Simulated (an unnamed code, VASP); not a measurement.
**Two plane-wave programs on MgCd5O6**

```
CELL_PARAMETERS angstrom
3.55969 0.00000 0.00000
-1.77985 3.08278 0.00000
0.00000 0.00000 17.43886
ATOMIC_POSITIONS crystal
Mg 0.00000 0.00000 0.50000
Cd 0.66667 0.33333 0.66667
Cd 0.33333 0.66667 0.33333
Cd 0.66667 0.33333 0.16667
Cd 0.00000 0.00000 0.00000
Cd 0.33333 0.66667 0.83333
O 0.33333 0.66667 0.58333
O 0.66667 0.33333 0.41667
O 0.00000 0.00000 0.25000
O 0.33333 0.66667 0.08333
O 0.66667 0.33333 0.91667
O 0.00000 0.00000 0.75000
```

Alike in both runs: task relaxation of cell and atoms; functional PBE; k mesh 6 × 6 × 1; occupations gaussian, width 0.1 eV; no spin polarisation.

|  | VASP | unnamed code |
| --- | --- | --- |
| version | VASP 6.6.1 | unnamed code |
| potentials or method | VASP PAW PBE potentials, release 64 (Mg, Cd, O), cutoff 600 eV | scalar-relativistic, plane waves, PAW |
| valence electrons in the cell | 98 | 146 |

The unnamed code gave:

```
gap on the k mesh at the Fermi level, each at its own relaxed structure (eV) : none
relaxed volume (Å³/atom)                                                     : 12.91
relaxed cell length with the largest relative difference (Å)                 : 16.396
```

Problem. Which values does VASP return?

Solution. gap on the k mesh at the Fermi level, each at its own relaxed structure (eV): none; relaxed volume (Å³/atom): 13.02; relaxed cell length with the largest relative difference (Å): 16.458.

A gap of «none» marks a metal or a gap that the smearing closes. VASP's potentials hold 98 valence electrons a cell and the unnamed code's 146, so a difference there can come from the potentials and not from the codes.

The k mesh is coarse, so the values compare programs but aren't converged. Noted on VASP's run: the volume moved by over 15 %.

How long it took:

|  | VASP | unnamed code |
| --- | --- | --- |
| wall time | not given | 51 s |
| run on | 1 core | 1 thread |
| processor | Intel Xeon 6975P-C | Intel Xeon Platinum 8488C (Sapphire Rapids) |
| launch command | `mpirun -np 1 vasp_std > vasp.out` | `dft run input.yaml --threads 1 --pin off --max-ram 2560MiB --backend cpu --events-out ev --progress --plain --runs-dir out` |

Each run was timed once on a shared host, so it is rough. The unnamed code's time covers its whole relaxation, of 8 steps. The unnamed code was a development build. These times show the scale of the cost.
